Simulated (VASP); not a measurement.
# Sn15O32 (a cell with a defect) in VASP: further runs

The runs below take Sn15O32 (a cell with a defect) through single point, with PBE.

Everything below comes from runs of VASP 6.6.1. Logs are shortened: lines on timing, memory, paths and dates and some standing lists are left out, and cuts for length are marked.

## Step 1: The cell of the first run

The cell holds a defect, 47 atoms: a = 8.140 Å, b = 8.140 Å, c = 11.314 Å, α = 69.67°, β = 69.67°, γ = 88.05°.

## Step 2: Single point, PBE, collinear spin

The input, INCAR:

```
ALGO = Normal
EDIFF = 1E-6
ENCUT = 520
GGA = PE
ISIF = 2
ISMEAR = 0
ISPIN = 2
LASPH = T
LCHARG = F
LORBIT = 11
LREAL = Auto
LUSENCCL = F
LWAVE = F
MAGMOM = 0 0 0 0 0 0 0 0 0 0 0 0 0 0 0 0 0.5 0 0 0 0 0.5 0 0.5 0 0 0 0 0 0 0 0.5 0 0.5 0 0 0 0 0 0.5 0 0 0 0 0 0 0
NBANDS = 234
NELM = 150
PREC = Accurate
SIGMA = 0.05
```

The input, KPOINTS:

```
k-points
0
Gamma
  2 2 1
```

The input, POSCAR:

```
Sn15O32
1.0
    6.0002060000     -2.0000690000     -5.1236790000
   -2.0000690000      6.0002060000     -5.1236790000
    8.0002740000      8.0002740000     -0.0000010000
Sn O
15 32
Direct
    0.1217617975      0.3784825973      0.2495799478
    0.3768191865      0.1315192726      0.5002567756
    0.8814695075      0.6254486145      0.4985298046
    0.1296087531      0.3703514452      0.7499432104
    0.6263175445      0.8738581700      0.7495546265
    0.8741706246      0.6185192778      0.0015558453
    0.3690432594      0.1231269246     -0.0004104802
   -0.0127531763     -0.0096223561      0.0045843988
    0.4989703827      0.4971420263     -0.0010857725
    0.7430933423      0.2397342728      0.2535914884
    0.2599359225      0.7568709173      0.2463159362
    0.5095658802      0.5134233348      0.4953720057
    0.0034093361      0.0010972579      0.5002572127
    0.2502754369      0.7517450489      0.7493461343
    0.7485205493      0.2492871451      0.7502960740
    0.2021130591      0.2098168497      0.3987747683
    0.7095582041      0.7188342590      0.3936713151
    0.9586341966      0.4482698684      0.6465990244
    0.4585259542      0.9517235654      0.6455601846
    0.7054078356      0.6993653383      0.8973584301
    0.2080028313      0.1863381678      0.8911768855
    0.4598645781      0.9562167936      0.1426356989
    0.9395078829      0.4599803063      0.1592224799
    0.3617010052      0.6048045891      0.3808737630
    0.9225448587      0.1660215519      0.3505602162
    0.1681763595      0.9310939823      0.6073868648
    0.6760624569      0.4222343516      0.5991570173
    0.9161672837      0.1699312102      0.8546233079
    0.4210979401      0.6715625602      0.8517931017
    0.6731775926      0.4085275022      0.0969189142
    0.1560483041      0.9225848582      0.1117394481
    0.7814607048      0.7907703933      0.1062685784
    0.2903732031      0.2984507613      0.1003251386
    0.5436515440      0.0402666023      0.3574233764
    0.0400921122      0.5597865407      0.3409959252
    0.3136477048      0.2928990287      0.6083057273
    0.8007157302      0.7951479928      0.6017520136
    0.0515349519      0.5411323126      0.8534443762
    0.5487005702      0.0407588546      0.8544453043
    0.8917168785      0.1428079087      0.1147334701
    0.3322566626      0.5796437310      0.1470328280
    0.5794278804      0.3428366718      0.3894891376
    0.0931154447      0.8245918122      0.4044951312
    0.3283465880      0.5855272788      0.6437265188
    0.8274297163      0.0802789583      0.6461769303
    0.0787105709      0.8226560579      0.9019072746
    0.5705955607      0.3306054842      0.8933228668
```

Potentials or basis: VASP PAW PBE potentials, release 64 (Sn_d, O).

Started as:

```sh
$ cat potpaw_PBE.64/Sn_d/POTCAR potpaw_PBE.64/O/POTCAR > POTCAR
$ mpirun -np 1 vasp_std > vasp.out
```

OUTCAR:

```text
EDIFF = 1E-6
   ENCUT = 520
   GGA = PE
   ISIF = 2
   ISMEAR = 0
   ISPIN = 2
   LASPH = T
   LORBIT = 11
   LREAL = Auto
   NELM = 150
   PREC = Accurate

 ion  position               nearest neighbor table
   1  0.122  0.378  0.250-  23 2.05  35 2.05  33 2.06  16 2.06  41 2.11  25 2.11   9 3.26  13 3.26
                            11 3.30  10 3.30
   2  0.377  0.132  0.500-  36 2.03  34 2.06  19 2.08  16 2.08  26 2.10  42 2.12  10 3.18  13 3.25
                            14 3.27  12 3.30
   3  0.881  0.625  0.499-  35 2.04  37 2.06  18 2.07  27 2.09  17 2.10  43 2.11  12 3.21  13 3.26
                            15 3.27  11 3.28
   4  0.130  0.370  0.750-  36 2.04  21 2.05  38 2.06  18 2.06  28 2.12  44 2.12  15 3.28  14 3.28
                             8 3.31  12 3.31
   5  0.626  0.874  0.750-  19 2.05  39 2.05  37 2.06  20 2.06  29 2.09  45 2.09  15 3.25  14 3.25
                             9 3.26  13 3.26
   6  0.874  0.619  0.002-  23 2.04  20 2.06  38 2.07  46 2.09  32 2.10  30 2.11   8 3.21   9 3.25
                            14 3.27  10 3.28
   7  0.369  0.123  1.000-  21 2.03  22 2.06  33 2.08  39 2.08  47 2.10  31 2.12  11 3.18   9 3.25
                            15 3.27   8 3.30
   8  0.987  0.990  0.005-  40 2.01  46 2.05  28 2.06  31 2.07  32 2.08  21 2.14   6 3.21   7 3.30
                             4 3.31
   9  0.499  0.497  0.999-  47 2.05  29 2.05  30 2.06  41 2.06  33 2.09  20 2.09   7 3.25   6 3.25
[... 31 lines left out ...]
  34  0.544  0.040  0.357-  10 2.04   2 2.06
  35  0.040  0.560  0.341-   3 2.04   1 2.05  11 2.14
  36  0.314  0.293  0.608-   2 2.03   4 2.04  12 2.14
  37  0.801  0.795  0.602-   3 2.06   5 2.06  13 2.09
  38  0.052  0.541  0.853-   4 2.06   6 2.07  14 2.10
  39  0.549  0.041  0.854-   5 2.05   7 2.08  15 2.09
  40  0.892  0.143  0.115-  10 2.01   8 2.01
  41  0.332  0.580  0.147-   9 2.06  11 2.07   1 2.11
  42  0.579  0.343  0.389-  10 2.06  12 2.08   2 2.12
  43  0.093  0.825  0.404-  13 2.06  11 2.07   3 2.11
  44  0.328  0.586  0.644-  14 2.05  12 2.06   4 2.12
  45  0.827  0.080  0.646-  13 2.06  15 2.06   5 2.09
  46  0.079  0.823  0.902-   8 2.05  14 2.06   6 2.09
  47  0.571  0.331  0.893-   9 2.05  15 2.05   7 2.10

  LATTYP: Found a base centered monoclinic cell.
 ALAT       =    11.7051500639
 B/A-ratio  =     0.9665914017
 C/A-ratio  =     0.9665912809
 COS(beta)  =    -0.4832957178

  Lattice vectors:

 A1 = (  -6.0002060000,   2.0000690000,   5.1236790000)
 A2 = (   2.0000690000,  -6.0002060000,   5.1236790000)
 A3 = (   8.0002740000,   8.0002740000,  -0.0000010000)

Analysis of symmetry for initial positions (statically):
=====================================================================
 Subroutine PRICEL returns:
 Original cell was already a primitive cell.

 Routine SETGRP: Setting up the symmetry group for a
 base centered monoclinic supercell.

 Subroutine GETGRP returns: Found  1 space group operations
 (whereof  1 operations were pure point group operations)
 out of a pool of  4 trial point group operations.

The static configuration has the point symmetry C_1 .

Analysis of symmetry for dynamics (positions and initial velocities):
=====================================================================
 Subroutine PRICEL returns:
 Original cell was already a primitive cell.

 Routine SETGRP: Setting up the symmetry group for a
 base centered monoclinic supercell.

 Subroutine GETGRP returns: Found  1 space group operations
 (whereof  1 operations were pure point group operations)
 out of a pool of  4 trial point group operations.

The dynamic configuration has the point symmetry C_1 .

Analysis of structural, dynamic, and magnetic symmetry:
=====================================================================
 Subroutine PRICEL returns:
 Original cell was already a primitive cell.

 Routine SETGRP: Setting up the symmetry group for a
 base centered monoclinic supercell.

 Subroutine GETGRP returns: Found  1 space group operations
 (whereof  1 operations were pure point group operations)
 out of a pool of  4 trial point group operations.
[... 172 lines left out ...]
   number of dos      NEDOS =    301   number of ions     NIONS =     47
   total plane-waves  NPLWV = 344064
   dimension x,y,z NGX =    64 NGY =   64 NGZ =   84
   dimension x,y,z NGXF=   128 NGYF=  128 NGZF=  168
   ions per type =              15  32
   NGX,Y,Z   is equivalent  to a cutoff of  13.07, 13.07, 12.34 a.u.
   NGXF,Y,Z  is equivalent  to a cutoff of  26.14, 26.14, 24.69 a.u.
 SYSTEM =  unknown system
   PREC   = accura    normal or accurate (medium, high low for compatibility)
   ISTART =      0    job   : 0-new  1-cont  2-samecut
   ICHARG =      2    charge: 1-file 2-atom 10-const
   ISPIN  =      2    spin polarized calculation?
   LNONCOLLINEAR =      F non collinear calculations
   LSORBIT =      F    spin-orbit coupling
   LASPH  =      T    aspherical Exc in radial PAW
   ENCUT  =  520.0 eV  38.22 Ry    6.18 a.u.  15.13 15.13 21.04*2*pi/ulx,y,z
   NELM   =    150;   NELMIN=  2; NELMDL= -5     # of ELM steps
   EDIFF  = 0.1E-05   stopping-criterion for ELM
   LREAL  =      T    real-space projection
   EDIFFG = 0.1E-04   stopping-criterion for IOM
   NSW    =      0    number of steps for IOM
   IBRION =     -1    ionic relax: 0-MD 1-quasi-New 2-CG
   NFREE  =      0    steps in history (QN), initial steepest desc. (CG)
   ISIF   =      2    stress and relaxation
   ISYM   =      2    0-nonsym 1-usesym 2-fastsym
   POTIM  = 0.5000    time-step for ionic-motion
   TEBEG  =    0.0;   TEEND  =   0.0 temperature during run
   PSTRESS=    0.0 pullay stress
   NELECT =     402.0000    total number of electrons
   NUPDOWN=      -1.0000    fix difference up-down
   EMIN   =  10.00;   EMAX   =-10.00  energy-range for DOS
   EFERMI =   0.00;   METHOD = LEGACY
   ISMEAR =     0;   SIGMA  =   0.05  broadening in eV -4-tet -1-fermi 0-gaus
   EFERMI_NEDOS =   21; number of points for ismear=-14 and -15
   IALGO  =     38    algorithm
   IMIX   =      4    mixing-type and parameters
     AMIX     =   0.40;   BMIX     =  1.00
     AMIX_MAG =   1.60;   BMIX_MAG =  1.00
  volume/ion in A,a.u.               =      13.95        94.17
  Fermi-wavevector in a.u.,A,eV,Ry     =   1.390624  2.627898 26.311413  1.933834
  Thomas-Fermi vector in A             =   2.514541
   LORBIT       =     11    0 simple, 1 ext, 2 COOP (PROOUT), +10 PAW based schemes
   GGA     = PE    functional components
   LHFCALC =     F    Hartree Fock is set to
   AEXX    =    0.0000 exact exchange contribution
   IVDW    =     0    specifies the selected vdW correction
   LEPSILON=     F    determine dielectric tensor
   LRPA    =     F    only Hartree local field effects (RPA)
 spin polarized calculation
 Gauss-broadening in eV      SIGMA  =   0.05
  energy-cutoff  :      520.00
  volume of cell :      655.88
 maximum number of plane-waves:     17676
 NGX is ok and might be reduce to    64

 number of electron     402.0000042 magnetization       3.9999969

 Free energy of the ion-electron system (eV)
  ---------------------------------------------------
  ext. energy  EPLUGINS =         0.00000000
  ---------------------------------------------------
  free energy    TOTEN  =      -279.88018469 eV

  energy without entropy =     -279.86350859  energy(sigma->0) =     -279.87184664

 E-fermi :   3.8134     XC(G=0): -10.1152

 val. band max:        3.8031075951   @ k =   0.0000   0.0000   0.0000
 cond. band min:       3.8359729007   @ k =   0.0000   0.5000   0.0000
 fundamental gap:      0.0328653055
 Fermi energy:         3.8133610383

 spin component 1

 k-point     1 :       0.0000    0.0000    0.0000
  band No.  band energies     occupation
      1     -16.9648      1.00000
      2     -16.9547      1.00000
      3     -16.9165      1.00000
      4     -16.9028      1.00000
      5     -16.9016      1.00000
      6     -16.8858      1.00000
[... 853 lines left out ...]
    212       9.3504      0.00000
    213       9.3657      0.00000
 Fermi energy:         3.8133610383

 spin component 2

 k-point     1 :       0.0000    0.0000    0.0000
  band No.  band energies     occupation
      1     -16.9477      1.00000
      2     -16.9367      1.00000
      3     -16.9096      1.00000
      4     -16.8900      1.00000
      5     -16.8874      1.00000
      6     -16.8689      1.00000
[... 853 lines left out ...]
    212       9.3957      0.00000
    213       9.4024      0.00000
 [bands above 213 left out]

------------------------ aborting loop because EDIFF is reached ----------------------------------------

  FORCE on cell =-STRESS in cart. coord.  units (eV):
  Direction    XX          YY          ZZ          XY          YZ          ZX
  --------------------------------------------------------------------------------------
  -------------------------------------------------------------------------------------
  Total       23.3682812     23.4235867     15.5430894      1.7966337      0.1726689      0.2380242
  in kB       57.0841696     57.2192702     37.9687467      4.3888270      0.4217966      0.5814467
  external PRESSURE =      50.7573955 kB  Pullay stress =       0.0000000 kB

 VOLUME and BASIS-vectors are now :
 -----------------------------------------------------------------------------
  energy-cutoff  :      520.00
  volume of cell :      655.88
      direct lattice vectors                 reciprocal lattice vectors
     6.000206000 -2.000069000 -5.123679000     0.062497846 -0.062497858 -0.097586134
    -2.000069000  6.000206000 -5.123679000    -0.062497858  0.062497846 -0.097586134
     8.000274000  8.000274000 -0.000001000     0.062497862  0.062497862  0.048793067

 POSITION                                       TOTAL-FORCE (eV/Angst)
 -----------------------------------------------------------------------------------
      1.97031      4.02415     -2.56309         0.008849     -0.003105      0.001288
      6.00014      4.03767     -2.60456        -0.004394      0.027629      0.007099
      8.02643      5.97820     -7.72097         0.032108     -0.007259     -0.016172
      6.03670      7.96271     -2.56164         0.012328     -0.010772      0.001487
      8.00690      9.98729     -7.68642        -0.005462      0.009587      0.002027
      4.02057      1.97529     -7.64806         0.007174     -0.028284      0.008957
[... 39 lines left out ...]
      6.04242     11.99418     -4.61831         0.005317      0.001832     -0.020081
      9.90928      7.98930     -4.61747        -0.002804     -0.001480     -0.021411
 -----------------------------------------------------------------------------------
    total drift:                               -0.012120      0.012915      0.006172

  FREE ENERGIE OF THE ION-ELECTRON SYSTEM (eV)
  ---------------------------------------------------
  free  energy   TOTEN  =      -279.8801846937 eV

  energy  without entropy=     -279.8635085886  energy(sigma->0) =     -279.87184664

 total charge

# of ion       s       p       d       tot
------------------------------------------
    1        0.880   1.060  10.349  12.289
    2        0.891   1.071  10.349  12.311
    3        0.890   1.072  10.352  12.314
    4        0.879   1.054  10.345  12.278
    5        0.881   1.078  10.364  12.322
    6        0.890   1.071  10.351  12.312
[... 39 lines left out ...]
   46        1.564   3.495   0.000   5.059
   47        1.561   3.503   0.000   5.064
--------------------------------------------------
tot         63.444 126.689 155.348 345.482

 magnetization (x)

# of ion       s       p       d       tot
------------------------------------------
    1       -0.002  -0.002   0.001  -0.003
    2       -0.004  -0.006   0.002  -0.008
    3       -0.004  -0.006  -0.000  -0.011
    4       -0.001  -0.001   0.000  -0.002
    5       -0.001  -0.001   0.000  -0.002
    6       -0.004  -0.006   0.000  -0.011
[... 39 lines left out ...]
   46       -0.000   0.016   0.000   0.016
   47       -0.000   0.003   0.000   0.003
--------------------------------------------------
tot         -0.014   3.231   0.011   3.227
```

Wall time 13 min (1 × NVIDIA H100 80GB with 1 thread of Intel Xeon Platinum 8481C at 2.70GHz (Sapphire Rapids), shared host); peak memory 2.1 GiB.

What came out:

| Item | Value |
| --- | --- |
| Free energy | -279.8802 eV |
| Pressure | 5.1 GPa |
| Largest force | 0.080 eV/Å |
| Band gap on the k mesh | 0.03 eV |
| Net moment | 4.00 μB per cell |
| Site moments | Sn -0.00, -0.01, -0.02 (each value once); O +0.02, +0.43, +0.00, +0.01, +0.34, +0.05, +0.48, +0.07, +0.10, +0.03, +0.47, +0.06, +0.11 (each value once) μB |
| Valence electrons inside the program's atomic spheres | Sn 12.29, 12.31, 12.28, 12.32 (each value once); O 5.05, 4.87, 5.06, 4.91, 4.94, 5.04, 5.03 (each value once) |

Forces on the atoms (eV/Å):
```
Sn   0.009 -0.003  0.001
Sn  -0.004  0.028  0.007
Sn   0.032 -0.007 -0.016
Sn   0.012 -0.011  0.001
Sn  -0.005  0.010  0.002
Sn   0.007 -0.028  0.009
Sn  -0.022 -0.003 -0.007
Sn  -0.011  0.001 -0.021
Sn  -0.001 -0.008  0.017
Sn   0.013  0.004 -0.008
Sn  -0.011 -0.017  0.001
Sn  -0.005  0.009  0.025
Sn   0.008  0.005 -0.012
Sn  -0.001  0.000 -0.008
Sn   0.003  0.009  0.014
O    0.000  0.003 -0.025
O   -0.063  0.001 -0.049
O   -0.001 -0.002 -0.029
O   -0.005 -0.007 -0.024
O   -0.006 -0.007 -0.031
O   -0.003 -0.005 -0.014
O    0.048 -0.004 -0.030
O    0.002  0.002 -0.014
O   -0.003  0.001  0.009
O   -0.009 -0.004  0.022
O    0.004  0.006  0.027
O   -0.006 -0.003  0.015
O   -0.001  0.002  0.021
O    0.003  0.003  0.026
O    0.005 -0.006  0.018
O    0.002  0.005  0.027
O   -0.005  0.061  0.047
O    0.000 -0.003  0.022
O    0.001 -0.043  0.041
O   -0.003 -0.002  0.014
O    0.005  0.000  0.013
O    0.006 -0.001  0.023
O    0.000  0.005  0.027
O    0.004  0.007  0.022
O    0.002  0.006 -0.009
O    0.002  0.009 -0.025
O   -0.005  0.001 -0.024
O    0.006 -0.003 -0.021
O   -0.003  0.000 -0.018
O   -0.002 -0.007 -0.026
O    0.005  0.002 -0.020
O   -0.003 -0.001 -0.021
```

Levels at points of the mesh, in eV from the valence-band top:
Spin up:
```
           k point  band 201  band 202  band 203  band 204  band 205  band 206
(0.00, 0.00, 0.00)     -0.49     -0.43     -0.25      1.52      4.22      4.28
(0.50, 0.00, 0.00)     -0.50     -0.45     -0.27      2.92      3.18      4.22
(0.00, 0.50, 0.00)     -0.51     -0.45     -0.27      2.92      3.18      4.22
(0.50, 0.50, 0.00)     -0.51     -0.48     -0.22      3.81      3.85      3.90
```
Spin down:
| k point | band 197 | band 198 | band 199 | band 200 | band 201 | band 202 |
| --- | --- | --- | --- | --- | --- | --- |
| (0.00, 0.00, 0.00) | -0.34 | -0.13 | 0.00 | 0.07 | 0.13 | 0.20 |
| (0.50, 0.00, 0.00) | -0.25 | -0.18 | -0.03 | 0.04 | 0.12 | 0.12 |
| (0.00, 0.50, 0.00) | -0.25 | -0.17 | -0.02 | 0.03 | 0.11 | 0.13 |
| (0.50, 0.50, 0.00) | -0.29 | -0.14 | -0.09 | 0.04 | 0.11 | 0.20 |

Caveat: the k points lie up to 0.62 Å⁻¹ apart; spin-orbit coupling is left out, which moves the levels of the heavy elements.

(Continued in part 2 of 2.)
